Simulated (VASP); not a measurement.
Wanted: the native input for a VASP 6.6.1 run.

| Property | Result |
| --- | --- |
| Task | relaxation of the atoms |
| Functional | PBEsol |
| Potentials or basis | VASP PAW PBE potentials, release 64 (Cd, S) |
| Cutoff | 520 eV |
| k mesh | 2 × 2 × 2 |
| Occupations | gaussian, width 0.02 eV |
| Spin | no spin polarisation |
| Dipole correction | no |
| Further INCAR settings | LREAL = Auto; ALGO = Normal; EDIFF = 1e-06; IBRION = 2; EDIFFG = -0.02; NSW = 80 |

The structure of Cd9S8 (a cell with a defect) lies in POSCAR:

```
Cd9S8
1.0
    0.0000000000      5.8238935687     -5.8238935687
    5.8238935687      5.8238935687      0.0000000000
    5.8238935687      0.0000000000     -5.8238935687
Cd S
9 8
Direct
    0.5000000000      0.5000000000      0.0000000000
    0.5000000000      0.0000000000      0.0000000000
    1.0000000000      0.5000000000      0.0000000000
    1.0000000000      0.0000000000      0.0000000000
    0.5000000000      0.5000000000      0.5000000000
    0.5000000000      0.0000000000      0.5000000000
    1.0000000000      0.5000000000      0.5000000000
    1.0000000000      0.0000000000      0.5000000000
    0.7499577476      0.7433773376      0.7395836674
    0.3750000000      0.3750000000      0.3750000000
    0.3750000000      0.8750000000      0.3750000000
    0.8750000000      0.3750000000      0.3750000000
    0.8750000000      0.8750000000      0.3750000000
    0.3750000000      0.3750000000      0.8750000000
    0.3750000000      0.8750000000      0.8750000000
    0.8750000000      0.3750000000      0.8750000000
    0.8750000000      0.8750000000      0.8750000000
```

This cell differs from its parent crystal: with an interstitial atom.

One way to write it, as run:

INCAR

```
PREC = Accurate ; ENCUT = 520
EDIFF = 1E-6 ; ISMEAR = 0
SIGMA = 0.02 ; LREAL = Auto
LASPH = T ; NELM = 60
ALGO = Normal ; ISIF = 2
LWAVE = F ; LCHARG = F
GGA = PS ; IBRION = 2
NSW = 80 ; EDIFFG = -0.02
LUSENCCL = F
```

KPOINTS

```
regular mesh
0
Gamma
  2 2 2
```

Potentials or basis: VASP PAW PBE potentials, release 64 (Cd, S).

The run is started by

```sh
$ cat potpaw_PBE.64/Cd/POTCAR potpaw_PBE.64/S/POTCAR > POTCAR
$ mpirun -np 1 vasp_std > vasp.out
```

Results of the run:

```
Energy gained by relaxing    : 29.8 meV/atom
Ionic steps                  : 13
Pressure after relaxing      : 5.7 GPa
Largest force after relaxing : 0.016 eV/Å
Band gap on the k mesh       : zero (bands 78 and 79 overlap by 1.08 eV)
```

Caveat: the k points lie up to 0.47 Å⁻¹ apart, too coarse for converged energies and pressures of a metal; the cell differs from its parent crystal (with an interstitial atom); the PAW data sets were made with another functional, which shifts forces and pressure a little.

It took 17 min on 1 × NVIDIA H100 80GB with 1 thread of AMD EPYC 7R13 Processor (Zen 3) (shared host), peak memory 1.6 GiB.
